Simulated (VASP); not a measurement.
# Ni (Fm-3m) in VASP: a series of runs, part 3 of 3

VASP 6.6.1. The steps go on from the part before.

### Step 5. Single point, PBE, collinear spin, ferromagnetic start

INCAR

```
SYSTEM = Ni
PREC = Accurate ; ENCUT = 520
EDIFF = 1E-7 ; ISMEAR = -1
SIGMA = 0.05 ; LREAL = .False.
LASPH = .True. ; NELM = 150
ALGO = Normal ; ISIF = 2
LWAVE = .False. ; LCHARG = .True.
ISPIN = 2 ; MAGMOM = 0.672
LORBIT = 11 ; LMAXMIX = 4
GGA = PE ; LELF = .True.
LVHAR = .True. ; NBANDS = 15
```

KPOINTS

```
regular mesh
0
Gamma
  7 7 7
  0 0 0
```

POSCAR

```
Ni
1.0
    0.0000000000      1.7596893266      1.7596893266
    1.7596893266      0.0000000000      1.7596893266
    1.7596893266      1.7596893266      0.0000000000
Ni
1
Direct
    0.0000000000      0.0000000000      0.0000000000
```

Potentials or basis: VASP PAW PBE potentials, release 64 (Ni).

Launch:

```
cat potpaw_PBE.64/Ni/POTCAR > POTCAR
mpirun -np 1 vasp_std > vasp.out
```

OUTCAR:

```text
SYSTEM = Ni
   PREC = Accurate
   ENCUT = 520
   EDIFF = 1E-7
   ISMEAR = -1
   LREAL = .False.
   LASPH = .True.
   NELM = 150
   ISIF = 2
   ISPIN = 2
   LORBIT = 11
   GGA = PE

 ion  position               nearest neighbor table
   1  0.000  0.000  0.000-

  LATTYP: Found a face centered cubic cell.
 ALAT       =     3.5193786532

  Lattice vectors:

 A1 = (   0.0000000000,   1.7596893266,   1.7596893266)
 A2 = (   1.7596893266,   0.0000000000,   1.7596893266)
 A3 = (   1.7596893266,   1.7596893266,   0.0000000000)

Analysis of symmetry for initial positions (statically):
=====================================================================
 Subroutine PRICEL returns:
 Original cell was already a primitive cell.

 Routine SETGRP: Setting up the symmetry group for a
 face centered cubic supercell.

 Subroutine GETGRP returns: Found 48 space group operations
 (whereof 48 operations were pure point group operations)
 out of a pool of 48 trial point group operations.

The static configuration has the point symmetry O_h .

Analysis of symmetry for dynamics (positions and initial velocities):
=====================================================================
 Subroutine PRICEL returns:
 Original cell was already a primitive cell.

 Routine SETGRP: Setting up the symmetry group for a
 face centered cubic supercell.

 Subroutine GETGRP returns: Found 48 space group operations
 (whereof 48 operations were pure point group operations)
 out of a pool of 48 trial point group operations.

The dynamic configuration has the point symmetry O_h .

Analysis of structural, dynamic, and magnetic symmetry:
=====================================================================
 Subroutine PRICEL returns:
 Original cell was already a primitive cell.

 Routine SETGRP: Setting up the symmetry group for a
 face centered cubic supercell.

 Subroutine GETGRP returns: Found 48 space group operations
 (whereof 48 operations were pure point group operations)
[... 159 lines left out ...]
      7      33.0546      0.00000
      8      36.9196      0.00000
      9      36.9196      0.00000
     10      36.9196      0.00000
     11      39.8687      0.00000
     12      39.8687      0.00000
     13      39.8687      0.00000
     14      42.7981      0.00000
[... 328 lines left out ...]
      1       5.7311      1.00000
      2       6.0239      1.00000
      3       6.7070      1.00000
      4       8.1621      1.00000
      5       8.8586      0.99997
      6      15.9975      0.00000
      7      16.4495      0.00000
      8      19.6851      0.00000
      9      23.0426      0.00000
     10      35.9239      0.00000
     11      42.2476      0.00000
     12      43.2001      0.00000
     13      47.9995      0.00000
     14      53.7415      0.00000
     15      55.7582      0.00000
 Fermi energy:         9.3760960012

 spin component 2

 k-point     1 :       0.0000    0.0000    0.0000
  band No.  band energies     occupation
      1       0.3145      1.00000
      2       7.6259      1.00000
      3       7.6259      1.00000
      4       7.6259      1.00000
      5       8.6337      1.00000
      6       8.6337      1.00000
      7      32.9050      0.00000
      8      36.8842      0.00000
      9      36.8842      0.00000
     10      36.8842      0.00000
     11      39.9342      0.00000
     12      39.9342      0.00000
     13      39.9342      0.00000
     14      42.6916      0.00000
[... 329 lines left out ...]
      2       6.4835      1.00000
      3       7.1903      1.00000
      4       8.5752      1.00000
      5       9.5399      0.03637
      6      16.1476      0.00000
      7      16.5908      0.00000
      8      19.7986      0.00000
      9      23.1056      0.00000
     10      35.9288      0.00000
     11      42.2074      0.00000
     12      43.2475      0.00000
     13      48.1246      0.00000
     14      53.6657      0.00000
     15      56.8582      0.00000

------------------------ aborting loop because EDIFF is reached ----------------------------------------

  FORCE on cell =-STRESS in cart. coord.  units (eV):
  Direction    XX          YY          ZZ          XY          YZ          ZX
  --------------------------------------------------------------------------------------
  -------------------------------------------------------------------------------------
  Total       -0.0549684     -0.0549684     -0.0549684      0.0000000      0.0000000      0.0000000
  in kB       -8.0813838     -8.0813838     -8.0813838      0.0000000      0.0000000      0.0000000
  external PRESSURE =      -8.0813838 kB  Pullay stress =       0.0000000 kB

 VOLUME and BASIS-vectors are now :
 -----------------------------------------------------------------------------
  energy-cutoff  :      520.00
  volume of cell :       10.90
      direct lattice vectors                 reciprocal lattice vectors
     0.000000000  1.759689327  1.759689327    -0.284141065  0.284141065  0.284141065
     1.759689327  0.000000000  1.759689327     0.284141065 -0.284141065  0.284141065
     1.759689327  1.759689327  0.000000000     0.284141065  0.284141065 -0.284141065

 POSITION                                       TOTAL-FORCE (eV/Angst)
 -----------------------------------------------------------------------------------
      0.00000      0.00000      0.00000         0.000000      0.000000      0.000000
 -----------------------------------------------------------------------------------
    total drift:                                0.000000      0.000000      0.000000

  FREE ENERGIE OF THE ION-ELECTRON SYSTEM (eV)
  ---------------------------------------------------
  free  energy   TOTEN  =        -5.4709673918 eV

  energy  without entropy=       -5.4526935474  energy(sigma->0) =       -5.46183047

 total charge

# of ion       s       p       d       tot
------------------------------------------
    1        0.492   0.492   8.324   9.309

 magnetization (x)

# of ion       s       p       d       tot
------------------------------------------
    1       -0.008  -0.023   0.521   0.489
```

OSZICAR:

```text
N       E                     dE             d eps       ncg     rms          rms(c)
DAV:   1     0.336405066920E+02    0.33641E+02   -0.42390E+03  1311   0.856E+02
DAV:   2    -0.493763122856E+01   -0.38578E+02   -0.36174E+02  1326   0.162E+02
DAV:   3    -0.648085276894E+01   -0.15432E+01   -0.15156E+01  1494   0.315E+01
DAV:   4    -0.648935384863E+01   -0.85011E-02   -0.84988E-02  1431   0.223E+00
DAV:   5    -0.648945155783E+01   -0.97709E-04   -0.97709E-04  1497   0.218E-01    0.101E+01
DAV:   6    -0.581723078740E+01    0.67222E+00   -0.13654E+01  1704   0.406E+01    0.617E+00
DAV:   7    -0.548568905025E+01    0.33154E+00   -0.22781E+00  1571   0.152E+01    0.184E+00
DAV:   8    -0.547353663103E+01    0.12152E-01   -0.14192E-02  1420   0.700E-01    0.923E-01
DAV:   9    -0.547129417786E+01    0.22425E-02   -0.14120E-03  1834   0.230E-01    0.244E-01
DAV:  10    -0.547085452631E+01    0.43965E-03   -0.10839E-03  1796   0.205E-01    0.962E-02
DAV:  11    -0.547096605356E+01   -0.11153E-03   -0.42977E-04  1877   0.187E-01    0.184E-02
DAV:  12    -0.547096675123E+01   -0.69767E-06   -0.12589E-05  1485   0.236E-02    0.155E-02
DAV:  13    -0.547096654662E+01    0.20460E-06   -0.45771E-06  1741   0.184E-02    0.752E-03
DAV:  14    -0.547096729740E+01   -0.75077E-06   -0.48023E-07  1405   0.609E-03    0.115E-03
DAV:  15    -0.547096739185E+01   -0.94450E-07   -0.76521E-08   936   0.201E-03
   1 F= -.54709674E+01 E0= -.54618305E+01  d E =-.182738E-01  mag=     0.4774
```

Wall time 8.2 s (1 thread of Intel Xeon 6975P-C, shared host); peak memory 0.13 GiB.

Results:

- Free energy: -5.4710 eV
- Pressure: -0.8 GPa
- Net moment: 0.48 μB per cell
- Site moments: Ni +0.49 μB
- Valence electrons inside the program's atomic spheres: Ni 9.31

Levels at points of the mesh, in eV from the Fermi level:
Spin up:
```csv
k point,band 1,band 2,band 3,band 4,band 5,band 6,band 7,band 8,band 9,band 10
"(0.00, 0.00, 0.00)",-9.02,-2.35,-2.35,-2.35,-1.17,-1.17,23.68,27.54,27.54,27.54
```
Spin down:
| k point | band 2 | band 3 | band 4 | band 5 | band 6 | band 7 | band 8 | band 9 |
| --- | --- | --- | --- | --- | --- | --- | --- | --- |
| (0.00, 0.00, 0.00) | -1.75 | -1.75 | -1.75 | -0.74 | -0.74 | 23.53 | 27.51 | 27.51 |

Caveat: the k points lie up to 0.44 Å⁻¹ apart.

### Step 6. Single point, PBE

This run uses another cell than the first one, of 10.85 Å³/atom, 0.996 times its volume.

INCAR

```
PREC = Accurate
ENCUT = 520
EDIFF = 1E-6
ISMEAR = -1
SIGMA = 0.1
LREAL = F
LASPH = T
NELM = 80
ALGO = Normal
ISIF = 2
LWAVE = F
LCHARG = F
GGA = PE
NBANDS = 11
```

KPOINTS

```
Automatic mesh
0
Gamma
  15 15 15
```

POSCAR

```
Ni
1.0
    0.0000000000      1.7572466680      1.7572466680
    1.7572466680      0.0000000000      1.7572466680
    1.7572466680      1.7572466680      0.0000000000
Ni
1
Direct
    0.0000000000      0.0000000000      0.0000000000
```

Potentials or basis: VASP PAW PBE potentials, release 64 (Ni).

Launch:

```
cat potpaw_PBE.64/Ni/POTCAR > POTCAR
mpirun -np 1 vasp_std > vasp.out
```

It took 9.3 s on 1 thread of Intel Xeon 6975P-C, shared host; peak memory 0.13 GiB.

It converged, with:

* Free energy: -5.4660 eV
* Pressure: 0.0 GPa
* Band gap on the k mesh: zero (band 5 reaches 9.38 eV, above the bottom of band 6 at 8.43 eV)

Levels at points of the mesh, in eV from the Fermi level:
| k point | band 2 | band 3 | band 4 | band 5 | band 6 | band 7 | band 8 | band 9 |
| --- | --- | --- | --- | --- | --- | --- | --- | --- |
| (0.00, 0.00, 0.00) | -1.88 | -1.88 | -1.88 | -0.78 | -0.78 | 23.82 | 27.78 | 27.78 |

Caveat: the run has no spin polarisation.

### Step 7. Summary

```tsv
spin	cell	k mesh	smearing	gap on the mesh (eV)	pressure (GPa)	moment (μB)
collinear, ferromagnetic start	a = 2.489 Å, angles 60.0°, 1 atom	2 × 2 × 2	fermi-dirac 0.05 eV	none	29.2	1.25
collinear, ferromagnetic start	a = 2.489 Å, angles 60.0°, 1 atom	4 × 4 × 4	fermi-dirac 0.05 eV	none	-3.4	0.59
collinear, ferromagnetic start	a = 2.489 Å, angles 60.0°, 1 atom	5 × 5 × 5	fermi-dirac 0.05 eV	none	3.8	0.94
collinear, ferromagnetic start	a = 2.489 Å, angles 60.0°, 1 atom	7 × 7 × 7	fermi-dirac 0.05 eV	none	-0.8	0.48
off	a = 2.485 Å, angles 60.0°, 1 atom	15 × 15 × 15	fermi-dirac 0.1 eV	none	0.0	-
```

Alike in all rows: task single point; level PBE; potentials or basis VASP PAW PBE potentials, release 64 (Ni); cutoff (eV) 520.

Caveats: some runs use coarse meshes.

Absolute energies hang on the potentials; compare differences alone.
